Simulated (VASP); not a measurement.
# Ho2O (P4_2/nmc) in VASP: single point with PBE

Aim: the single point of Ho2O with PBE.

Program: VASP 6.6.1. These are calculated values, not measurements. Logs are shortened: lines on timing, memory, paths and dates and some standing lists are left out, and cuts for length are marked.

## Step 1: The cell of the first run

The structure is tetragonal, space group P4_2/nmc (No. 137). The conventional cell has a = 3.710 Å, b = 3.710 Å, c = 10.446 Å, α = 90.00°, β = 90.00°, γ = 90.00°. Within 2.9 Å of Ho (site symmetry 2mm) lie 2 O at 2.21 Å. Within 2.9 Å of O (site symmetry -4m2) lie 4 Ho at 2.21 Å.

## Step 2: Single point, PBE

Contents of POSCAR:

```
Ho2O
1.0
    3.7097642859      0.0000000000      0.0000000000
    0.0000000000      3.7097642859      0.0000000000
    0.0000000000      0.0000000000     10.4457094242
Ho O
4 2
Direct
    0.5000000000      0.0000000000      0.1142347172
    0.5000000000      0.0000000000      0.6142347172
    0.0000000000      0.5000000000      0.3857652828
    0.0000000000      0.5000000000      0.8857652828
    0.0000000000      0.0000000000      0.5000000000
    0.5000000000      0.5000000000      0.0000000000
```

Contents of INCAR.step1:

```
SYSTEM = Ho2O
PREC = Accurate
ENCUT = 520
EDIFF = 1E-6
ISMEAR = 0
SIGMA = 0.1
LREAL = .FALSE.
LASPH = .TRUE.
NELM = 200
ALGO = Normal
ISIF = 2
LWAVE = .FALSE.
LCHARG = .TRUE.
LMAXMIX = 6
GGA = PE
NBANDS = 33
GGA_COMPAT = .FALSE.
NEDOS = 2001
LORBIT = 11
```

Contents of KPOINTS.step1:

```
regular mesh
0
G
  8 8 4
  0 0 0
```

Contents of INCAR.step2:

```
SYSTEM = Ho2O
PREC = Accurate
ENCUT = 520
EDIFF = 1E-6
ISMEAR = -5
SIGMA = 0.1
LREAL = .FALSE.
LASPH = .TRUE.
NELM = 200
ALGO = Normal
ISIF = 2
LWAVE = .FALSE.
LCHARG = .FALSE.
LMAXMIX = 6
GGA = PE
LORBIT = 10
NEDOS = 1001
ICHARG = 11
GGA_COMPAT = .FALSE.
```

Contents of KPOINTS.step2:

```
regular mesh
0
G
  12 12 6
  0 0 0
```

Potentials or basis: VASP PAW PBE potentials, release 64 (Ho_3, O), 4f in core.

Started as:

```console
$ cat potpaw_PBE.64/Ho_3/POTCAR potpaw_PBE.64/O/POTCAR > POTCAR
$ cp INCAR.step1 INCAR
$ cp KPOINTS.step1 KPOINTS
$ mpirun -np 1 vasp_std > vasp.out
$ cp INCAR.step2 INCAR
$ cp KPOINTS.step2 KPOINTS
$ mpirun -np 1 vasp_std > vasp.out
```

OUTCAR:

```text
SYSTEM = Ho2O
   PREC = Accurate
   ENCUT = 520
   EDIFF = 1E-6
   ISMEAR = -5
   LREAL = .FALSE.
   LASPH = .TRUE.
   NELM = 200
   ISIF = 2
   GGA = PE
   LORBIT = 10
   ICHARG = 11

 ion  position               nearest neighbor table
   1  0.500  0.000  0.114-   6 2.21   6 2.21   4 3.55   4 3.55   4 3.55   4 3.55
   2  0.500  0.000  0.614-   5 2.21   5 2.21   3 3.55   3 3.55   3 3.55   3 3.55
   3  0.000  0.500  0.386-   5 2.21   5 2.21   2 3.55   2 3.55   2 3.55   2 3.55
   4  0.000  0.500  0.886-   6 2.21   6 2.21   1 3.55   1 3.55   1 3.55   1 3.55
   5  0.000  0.000  0.500-   2 2.21   3 2.21   3 2.21   2 2.21
   6  0.500  0.500  0.000-   1 2.21   4 2.21   1 2.21   4 2.21

  LATTYP: Found a simple tetragonal cell.
 ALAT       =     3.7097642859
 C/A-ratio  =     2.8157339980

  Lattice vectors:

 A1 = (   3.7097642859,   0.0000000000,   0.0000000000)
 A2 = (   0.0000000000,   3.7097642859,   0.0000000000)
 A3 = (   0.0000000000,   0.0000000000,  10.4457094242)

Analysis of symmetry for initial positions (statically):
=====================================================================
 Subroutine PRICEL returns:
 Original cell was already a primitive cell.

 Routine SETGRP: Setting up the symmetry group for a
 simple tetragonal supercell.

 Subroutine GETGRP returns: Found 16 space group operations
 (whereof  8 operations were pure point group operations)
 out of a pool of 16 trial point group operations.

The static configuration has the point symmetry D_2d.
 The point group associated with its full space group is D_4h.

Analysis of symmetry for dynamics (positions and initial velocities):
=====================================================================
 Subroutine PRICEL returns:
 Original cell was already a primitive cell.

 Routine SETGRP: Setting up the symmetry group for a
 simple tetragonal supercell.

 Subroutine GETGRP returns: Found 16 space group operations
 (whereof  8 operations were pure point group operations)
 out of a pool of 16 trial point group operations.

The dynamic configuration has the point symmetry D_2d.
 The point group associated with its full space group is D_4h.

 Subroutine INISYM returns: Found 16 space group operations
 (whereof  8 operations are pure point group operations),
 and found     1 'primitive' translations

----------------------------------------------------------------------------------------

                                     Primitive cell

[... 114 lines left out ...]
   EFERMI =   0.00;   METHOD = LEGACY
   ISMEAR =    -5;   SIGMA  =   0.10  broadening in eV -4-tet -1-fermi 0-gaus
   EFERMI_NEDOS =   21; number of points for ismear=-14 and -15
   IALGO  =     38    algorithm
   IMIX   =      4    mixing-type and parameters
     AMIX     =   0.40;   BMIX     =  1.00
     AMIX_MAG =   1.60;   BMIX_MAG =  1.00
  volume/ion in A,a.u.               =      23.96       161.69
  Fermi-wavevector in a.u.,A,eV,Ry     =   1.135739  2.146235 17.550184  1.289902
  Thomas-Fermi vector in A             =   2.272443
   LORBIT       =     10    0 simple, 1 ext, 2 COOP (PROOUT), +10 PAW based schemes
   GGA     = PE    functional components
   LHFCALC =     F    Hartree Fock is set to
   AEXX    =    0.0000 exact exchange contribution
   IVDW    =     0    specifies the selected vdW correction
   LEPSILON=     F    determine dielectric tensor
   LRPA    =     F    only Hartree local field effects (RPA)
 non-spin polarized calculation
 Fermi weights with tetrahedron method with Bloechl corrections
  energy-cutoff  :      520.00
  volume of cell :      143.76
 maximum number of plane-waves:      3900
 NGX is ok and might be reduce to    28

 number of electron      47.9999988 magnetization

 Free energy of the ion-electron system (eV)
  ---------------------------------------------------
  ext. energy  EPLUGINS =         0.00000000
  ---------------------------------------------------
  free energy    TOTEN  =       -39.47973703 eV

  energy without entropy =      -39.47973703  energy(sigma->0) =      -39.47973703

 E-fermi :   3.2390     XC(G=0):  -9.7515

 val. band max:        3.3007259632   @ k =   0.3333   0.1667   0.5000
 cond. band min:       3.2127511599   @ k =   0.4167   0.4167   0.0000
 fundamental gap:     -0.0879748033
 Fermi energy:         3.2390478691

 k-point     1 :       0.0000    0.0000    0.0000
  band No.  band energies     occupation
      1     -21.5475      2.00000
      2     -21.4488      2.00000
      3     -21.0221      2.00000
      4     -21.0221      2.00000
      5     -20.9824      2.00000
      6     -20.9824      2.00000
[... 733 lines left out ...]
     27       3.8031      0.00000
     28       4.2438      0.00000

 [... further k-points ...]

------------------------ aborting loop because EDIFF is reached ----------------------------------------

  FORCE on cell =-STRESS in cart. coord.  units (eV):
  Direction    XX          YY          ZZ          XY          YZ          ZX
  --------------------------------------------------------------------------------------
  -------------------------------------------------------------------------------------
  Total        0.9199878      0.9199878      0.6539195      0.0000000     -0.0000000      0.0000000
  in kB       10.2532623     10.2532623      7.2879317      0.0000000     -0.0000000      0.0000000
  external PRESSURE =       9.2648188 kB  Pullay stress =       0.0000000 kB

 VOLUME and BASIS-vectors are now :
 -----------------------------------------------------------------------------
  energy-cutoff  :      520.00
  volume of cell :      143.76
      direct lattice vectors                 reciprocal lattice vectors
     3.709764286  0.000000000  0.000000000     0.269558905  0.000000000  0.000000000
     0.000000000  3.709764286  0.000000000     0.000000000  0.269558905  0.000000000
     0.000000000  0.000000000 10.445709424     0.000000000  0.000000000  0.095733086

 POSITION                                       TOTAL-FORCE (eV/Angst)
 -----------------------------------------------------------------------------------
      1.85488      0.00000      1.19326         0.000000      0.000000      0.138471
      1.85488      0.00000      6.41612         0.000000      0.000000      0.138471
      0.00000      1.85488      4.02959        -0.000000      0.000000     -0.138471
      0.00000      1.85488      9.25245        -0.000000     -0.000000     -0.138471
      0.00000      0.00000      5.22285        -0.000000      0.000000     -0.000000
      1.85488      1.85488      0.00000         0.000000     -0.000000     -0.000000
 -----------------------------------------------------------------------------------
    total drift:                                0.000000      0.000000     -0.000000

  FREE ENERGIE OF THE ION-ELECTRON SYSTEM (eV)
  ---------------------------------------------------
  free  energy   TOTEN  =       -39.4797370308 eV

  energy  without entropy=      -39.4797370308  energy(sigma->0) =      -39.47973703

 total charge

# of ion       s       p       d       tot
------------------------------------------
    1        0.413   6.622   1.179   8.214
    2        0.413   6.622   1.179   8.214
    3        0.413   6.622   1.179   8.214
    4        0.413   6.622   1.179   8.214
    5        1.568   3.505   0.000   5.073
    6        1.568   3.505   0.000   5.073
--------------------------------------------------
tot          4.788  33.496   4.717  43.002
```

OUTCAR.step1:

```text
SYSTEM = Ho2O
   PREC = Accurate
   ENCUT = 520
   EDIFF = 1E-6
   ISMEAR = 0
   LREAL = .FALSE.
   LASPH = .TRUE.
   NELM = 200
   ISIF = 2
   GGA = PE
   LORBIT = 11

[... 1108 lines left out ...]
  free  energy   TOTEN  =       -39.4991635795 eV

  energy  without entropy=      -39.4856117145  energy(sigma->0) =      -39.49238765

 total charge

# of ion       s       p       d       tot
------------------------------------------
    1        0.413   6.623   1.179   8.215
    2        0.413   6.623   1.179   8.215
    3        0.413   6.623   1.179   8.215
    4        0.413   6.623   1.179   8.215
    5        1.568   3.504   0.000   5.072
    6        1.568   3.504   0.000   5.072
--------------------------------------------------
tot          4.790  33.500   4.714  43.004
```

Wall time 5.5 min (1 thread of Intel Xeon 6975P-C (Granite Rapids), shared host); peak memory 0.49 GiB.

Results:

* Valence electrons inside the program's atomic spheres: Ho 8.21; O 5.07

Levels at points of the mesh, in eV from the Fermi level:
| k point | band 20 | band 21 | band 22 | band 23 | band 24 | band 25 | band 26 | band 27 | band 28 |
| --- | --- | --- | --- | --- | --- | --- | --- | --- | --- |
| (0.00, 0.00, 0.00) | -5.42 | -3.97 | -2.27 | -2.11 | -0.78 | 0.76 | 1.25 | 1.40 | 2.74 |
| (0.50, 0.00, 0.00) | -5.53 | -1.52 | -1.52 | -0.79 | -0.79 | 0.50 | 0.50 | 1.76 | 1.77 |
| (0.50, 0.50, 0.00) | -4.55 | -0.58 | -0.58 | 0.00 | 0.00 | 0.28 | 0.28 | 0.33 | 0.33 |
| (0.00, 0.00, 0.50) | -5.42 | -3.43 | -3.43 | -1.08 | -1.08 | 0.71 | 0.71 | 2.54 | 2.56 |
| (0.50, 0.00, 0.50) | -5.54 | -1.56 | -1.56 | -0.65 | -0.65 | 0.35 | 0.35 | 1.71 | 1.71 |
| (0.50, 0.50, 0.50) | -4.55 | -0.58 | -0.58 | 0.12 | 0.12 | 0.12 | 0.12 | 0.34 | 0.34 |

Caveat: spin-orbit coupling is left out, which moves the levels of the heavy elements; the 4f electrons are frozen in the core, so they carry no moment and show no levels; the run has no spin polarisation; tetrahedron occupations give inexact forces and stress in metals. Spin polarisation is off, so any magnetic state and its effect on volume and gap are missing.
